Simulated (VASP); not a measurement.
Set up this calculation in VASP 6.6.1, as the native input.

* Task: single point
* Functional: PBEsol
* Potentials or basis: VASP PAW PBE potentials, release 64 (Li_sv)
* Cutoff: 520 eV
* k mesh: 22 × 22 × 22
* Occupations: gaussian, width 0.15 eV
* Spin: no spin polarisation
* Dipole correction: no
* Further INCAR settings: ALGO = Fast; EDIFF = 1e-06; NBANDS = 8

The structure of Li lies in POSCAR:

```
Li
1.0
   -1.9397884653      1.7550467067      1.7550467067
    1.7550467067     -1.9397884653      1.7550467067
    1.7550467067      1.7550467067     -1.9397884653
Li
1
Direct
    0.0000000000      0.0000000000      0.0000000000
```

This cell differs from its parent crystal: ratio of the length along [111] to the lengths across it x 0.85, volume and fractional coordinates fixed.

One way to write it, as run:

INCAR

```
ALGO = Fast
EDIFF = 1E-6
ENCUT = 520
GGA = PS
ISIF = 2
ISMEAR = 0
LASPH = True
LCHARG = True
LELF = True
LREAL = False
LVHAR = True
LWAVE = False
NBANDS = 8
NELM = 100
PREC = Accurate
SIGMA = 0.15
```

KPOINTS

```
k-points
0
Gamma
  22 22 22
```

Potentials or basis: VASP PAW PBE potentials, release 64 (Li_sv).

Run with:

```sh
$ cat potpaw_PBE.64/Li_sv/POTCAR > POTCAR
$ mpirun -np 1 vasp_std > vasp.out
```

It gave:

```json
{"Band gap on the k mesh": "zero (an odd number of electrons rules out a gap without spin polarisation)"}
```

Run time: 78 s on 1 thread of Intel(R) Xeon(R) Platinum 8375C CPU @ 2.90GHz (Ice Lake) (shared host), peak memory 0.25 GiB.
